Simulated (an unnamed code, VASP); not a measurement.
BiS: VASP beside the unnamed code

File INCAR:

```
  PREC = Accurate
  ENCUT = 600
  EDIFF = 1E-7
  ISMEAR = -1
  SIGMA = 0.05
  LREAL = False
  LASPH = True
  NELM = 100
  ALGO = Normal
  ISIF = 3
  LWAVE = False
  LCHARG = False
  GGA = PE
  IVDW = 12
  IBRION = 2
  NSW = 60
  EDIFFG = -0.01
```

The input KPOINTS:

```
regular mesh
0
Gamma
  7 7 7
```

POSCAR

```
BiS
1.0
    4.0029443400      0.0000000000      0.0000000000
    0.0000000000      4.0029443400      0.0000000000
    0.0000000000      0.0000000000      4.0029443400
Bi S
1 1
Direct
    0.5000000000      0.5000000000      0.5000000000
    0.0000000000      0.0000000000      0.0000000000
```

Contents of input.yaml:

```yaml
crystal:
  lattice:
    - [4.00294434, 0.0, 0.0]
    - [0.0, 4.00294434, 0.0]
    - [0.0, 0.0, 4.00294434]
  atoms:
    - { symbol: Bi, position: [0.5, 0.5, 0.5] }
    - { symbol: S, position: [0.0, 0.0, 0.0] }
hamiltonian:
  xc: pbe
  pseudopotentials: { kind: paw }
  dispersion: d3bj
kpoints:
  mp_grid: { grid: [7, 7, 7] }
scf:
  occupations: { method: fermi_dirac, width: 0.05 }
output:
  forces: true
  stress: true
  eigenvalues: true
  write_density: true
  write_potential: true
  elf: true
  volumetric_format: npy
relax:
  f_tol: 0.01
  max_steps: 40
  cell: { stress_tol: 0.05 }
```

Alike in both runs: task relaxation of cell and atoms; functional PBE; dispersion D3(BJ); k mesh 7 × 7 × 7; occupations fermi-dirac, width 0.05 eV; no spin polarisation.

|  | VASP | unnamed code |
| --- | --- | --- |
| version | VASP 6.6.1 | unnamed code |
| potentials or method | VASP PAW PBE potentials, release 64 (Bi_d, S) | unnamed-code PAW |
| plane-wave cutoff (eV) | 600 | 420 |
| valence electrons in the cell | 21 | 21 |

|  | VASP | unnamed code | unnamed code less VASP |
| --- | --- | --- | --- |
| gap on the k mesh at the Fermi level, each at its own relaxed structure (eV) | none | none | - |
| relaxed volume (Å³/atom) | 22.26 | 22.28 | +0.022 |
| relaxed cell length with the largest relative difference (Å) | 3.544 | 3.545 | +0.0012 |

A gap of «none» marks a metal or a gap that the smearing closes.

Spin-orbit coupling is off throughout. Noted on VASP's run: the volume moved by over 15 %. Noted on the unnamed code's run: the volume moved by over 15 %; the plane-wave basis is chosen anew once the cell has moved, so the energies of steps on either side of that aren't comparable.

Run times:

- unnamed code: 2.5 s of wall time on 2 threads of an AMD EPYC 9R45 (Zen 5), started by `dft run input.yaml --threads 2 --pin off --max-ram 5632MiB --backend cpu --events-out ev --progress --plain --runs-dir out`.

Each time is that of a single run on a shared host, so it is rough. The unnamed code's time covers its whole relaxation, of 6 steps. The unnamed code was a development build.
